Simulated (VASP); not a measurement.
# Br (R-3m) in VASP: single point with PBE

Aim: the single point of Br with PBE.

All numbers are computed with VASP 6.6.1; they aren't measurements. Logs are shortened: lines on timing, memory, paths and dates and some standing lists are left out, and cuts for length are marked.

## Step 1: The cell of the first run

The structure is trigonal, space group R-3m (No. 166). The conventional cell has a = 4.570 Å, b = 4.570 Å, c = 11.195 Å, α = 90.00°, β = 90.00°, γ = 120.00°. Br (site symmetry 3m) has 1 Br at 1.96 Å within 2.6 Å.

## Step 2: Single point, PBE

INCAR reads:

```
PREC = Accurate
ENCUT = 500
EDIFF = 1E-6
ISMEAR = 1
SIGMA = 0.15
LREAL = False
LASPH = True
NELM = 120
ALGO = Normal
ISIF = 2
LWAVE = False
LCHARG = False
GGA = PE
NBANDS = 14
GGA_COMPAT = False
```

KPOINTS reads:

```
regular mesh
0
Gamma
  8 8 8
```

POSCAR reads:

```
Br
1.0
    0.0000000000      3.2316520351      3.2316520351
    3.2316520351      0.0000000000      3.2316520351
    3.2316520351      3.2316520351      0.0000000000
Br
2
Direct
   -0.2375000000     -0.0875000000     -0.0875000000
    0.2375000000      0.0875000000      0.0875000000
```

Potentials or basis: VASP PAW PBE potentials, release 64 (Br).

On the command line:

```sh
$ cat potpaw_PBE.64/Br/POTCAR > POTCAR
$ mpirun -np 1 vasp_std > vasp.out
```

OUTCAR:

```text
PREC = Accurate
   ENCUT = 500
   EDIFF = 1E-6
   ISMEAR = 1
   LREAL = False
   LASPH = True
   NELM = 120
   ISIF = 2
   GGA = PE

 ion  position               nearest neighbor table
   1  0.763  0.913  0.913-   2 1.96
   2  0.237  0.087  0.087-   1 1.96

  LATTYP: Found a face centered cubic cell.
 ALAT       =     6.4633040702

  Lattice vectors:

 A1 = (   0.0000000000,   3.2316520351,   3.2316520351)
 A2 = (   3.2316520351,   0.0000000000,   3.2316520351)
 A3 = (   3.2316520351,   3.2316520351,   0.0000000000)

Analysis of symmetry for initial positions (statically):
=====================================================================
 Subroutine PRICEL returns:
 Original cell was already a primitive cell.

 Routine SETGRP: Setting up the symmetry group for a
 face centered cubic supercell.

 Subroutine GETGRP returns: Found 12 space group operations
 (whereof  4 operations were pure point group operations)
 out of a pool of 48 trial point group operations.

The static configuration has the point symmetry C_2h.
 The point group associated with its full space group is D_3d.

Analysis of symmetry for dynamics (positions and initial velocities):
=====================================================================
 Subroutine PRICEL returns:
 Original cell was already a primitive cell.

 Routine SETGRP: Setting up the symmetry group for a
 face centered cubic supercell.

 Subroutine GETGRP returns: Found 12 space group operations
 (whereof  4 operations were pure point group operations)
 out of a pool of 48 trial point group operations.

The dynamic configuration has the point symmetry C_2h.
 The point group associated with its full space group is D_3d.

 Subroutine INISYM returns: Found 12 space group operations
 (whereof  4 operations are pure point group operations),
 and found     1 'primitive' translations

----------------------------------------------------------------------------------------

                                     Primitive cell

  volume of cell :      67.5000

  direct lattice vectors                    reciprocal lattice vectors
     0.000000000  3.231652035  3.231652035    -0.154719628  0.154719628  0.154719628
     3.231652035  0.000000000  3.231652035     0.154719628 -0.154719628  0.154719628
     3.231652035  3.231652035  0.000000000     0.154719628  0.154719628 -0.154719628

  length of vectors
     4.570246137  4.570246137  4.570246137     0.267982256  0.267982256  0.267982256

  position of ions in fractional coordinates (direct lattice)
     0.762500000  0.912500000  0.912500000
     0.237500000  0.087500000  0.087500000

  ion indices of the primitive-cell ions
[... 89 lines left out ...]
   EFERMI =   0.00;   METHOD = LEGACY
   ISMEAR =     1;   SIGMA  =   0.15  broadening in eV -4-tet -1-fermi 0-gaus
   EFERMI_NEDOS =   21; number of points for ismear=-14 and -15
   IALGO  =     38    algorithm
   IMIX   =      4    mixing-type and parameters
     AMIX     =   0.40;   BMIX     =  1.00
     AMIX_MAG =   1.60;   BMIX_MAG =  1.00
  volume/ion in A,a.u.               =      33.75       227.76
  Fermi-wavevector in a.u.,A,eV,Ry     =   0.969058  1.831253 12.776858  0.939073
  Thomas-Fermi vector in A             =   2.099079
   LORBIT       =      0    0 simple, 1 ext, 2 COOP (PROOUT), +10 PAW based schemes
   GGA     = PE    functional components
   LHFCALC =     F    Hartree Fock is set to
   AEXX    =    0.0000 exact exchange contribution
   IVDW    =     0    specifies the selected vdW correction
   LEPSILON=     F    determine dielectric tensor
   LRPA    =     F    only Hartree local field effects (RPA)
 non-spin polarized calculation
 Methfessel and Paxton  Order N= 1 SIGMA  =   0.15
  energy-cutoff  :      500.00
  volume of cell :       67.50
 maximum number of plane-waves:      1732
 NGX is ok and might be reduce to    36

 number of electron      13.9999999 magnetization

 Free energy of the ion-electron system (eV)
  ---------------------------------------------------
  ext. energy  EPLUGINS =         0.00000000
  ---------------------------------------------------
  free energy    TOTEN  =        -1.03326022 eV

  energy without entropy =       -1.03366046  energy(sigma->0) =       -1.03339363

 E-fermi :   1.5861     XC(G=0):  -7.5303

 val. band max:        1.5082850662   @ k =   0.5000   0.5000   0.0000
 cond. band min:       3.2383057453   @ k =   0.2500   0.0000   0.0000
 fundamental gap:      1.7300206791
 Fermi energy:         1.5861205462

 k-point     1 :       0.0000    0.0000    0.0000
  band No.  band energies     occupation
      1     -18.0832      2.00000
      2     -11.3447      2.00000
      3      -6.1066      2.00000
      4      -3.0626      2.00000
      5      -3.0626      2.00000
      6      -0.6739      2.00000
      7      -0.6739      2.00000
      8       3.9488     -0.00000
      9       5.2750      0.00000
     10       9.6982      0.00000
     11       9.6982      0.00000
     12      10.0417      0.00000
     13      10.0417      0.00000
     14      13.6753      0.00000
[... 377 lines left out ...]
      1     -17.9756      2.00000
      2     -11.6844      2.00000
      3      -5.9280      2.00000
      4      -3.7228      2.00000
      5      -3.1988      2.00000
      6      -0.7312      2.00000
      7      -0.0114      2.00000
      8       4.3187     -0.00000
      9       6.7625      0.00000
     10       8.9858      0.00000
     11       9.6862      0.00000
     12      10.7819      0.00000
     13      11.8768      0.00000
     14      12.3967      0.00000

 [... further k-points ...]

------------------------ aborting loop because EDIFF is reached ----------------------------------------

  FORCE on cell =-STRESS in cart. coord.  units (eV):
  Direction    XX          YY          ZZ          XY          YZ          ZX
  --------------------------------------------------------------------------------------
  -------------------------------------------------------------------------------------
  Total        9.8702141      9.8702141      9.8702141     -8.0899734      8.0899734     -8.0899734
  in kB      234.2790126    234.2790126    234.2790126   -192.0232875    192.0232875   -192.0232875
  external PRESSURE =     234.2790126 kB  Pullay stress =       0.0000000 kB

 VOLUME and BASIS-vectors are now :
 -----------------------------------------------------------------------------
  energy-cutoff  :      500.00
  volume of cell :       67.50
      direct lattice vectors                 reciprocal lattice vectors
     0.000000000  3.231652035  3.231652035    -0.154719628  0.154719628  0.154719628
     3.231652035  0.000000000  3.231652035     0.154719628 -0.154719628  0.154719628
     3.231652035  3.231652035  0.000000000     0.154719628  0.154719628 -0.154719628

 POSITION                                       TOTAL-FORCE (eV/Angst)
 -----------------------------------------------------------------------------------
      5.89776      5.41302      5.41302        -6.127446      6.127446      6.127446
      0.56554      1.05029      1.05029         6.127446     -6.127446     -6.127446
 -----------------------------------------------------------------------------------
    total drift:                                0.000000      0.000000      0.000000

  FREE ENERGIE OF THE ION-ELECTRON SYSTEM (eV)
  ---------------------------------------------------
  free  energy   TOTEN  =        -1.0332602183 eV

  energy  without entropy=       -1.0336604576  energy(sigma->0) =       -1.03339363
```

stdout:

```text
POSCAR found type information on POSCAR Br
 POSCAR found :  1 types and       2 ions
 scaLAPACK will be used
 LDA part: xc-table for (Slater+PW92), standard interpolation
 POSCAR, INCAR and KPOINTS ok, starting setup
 FFT: planning ... GRIDC
 FFT: planning ... GRID_SOFT
 FFT: planning ... GRID
 WAVECAR not read
 entering main loop
```

It took 47 s on 1 thread of Intel Xeon 8259CL, shared host; peak memory 0.22 GiB.

What came out:

```yaml
Free_energy: -1.0333 eV
Pressure: 23.4 GPa
Largest_force: 10.613 eV/Å
Band_gap_on_the_k_mesh: 1.73 eV (least direct gap 2.60 eV)
```

Forces on the atoms (eV/Å):
```
Br  -6.127  6.127  6.127
Br   6.127 -6.127 -6.127
```

Caveat: the cell stands under pressure; this functional lacks dispersion, which holds the molecules together, so the pressure and a relaxed volume are unreliable; this functional lacks dispersion, which binds layers or chains, so the pressure and a relaxed spacing across them are unreliable; forces of over 1 eV/Å act on the atoms, so gaps and moduli don't describe the material at rest. A k mesh can miss the band edges.
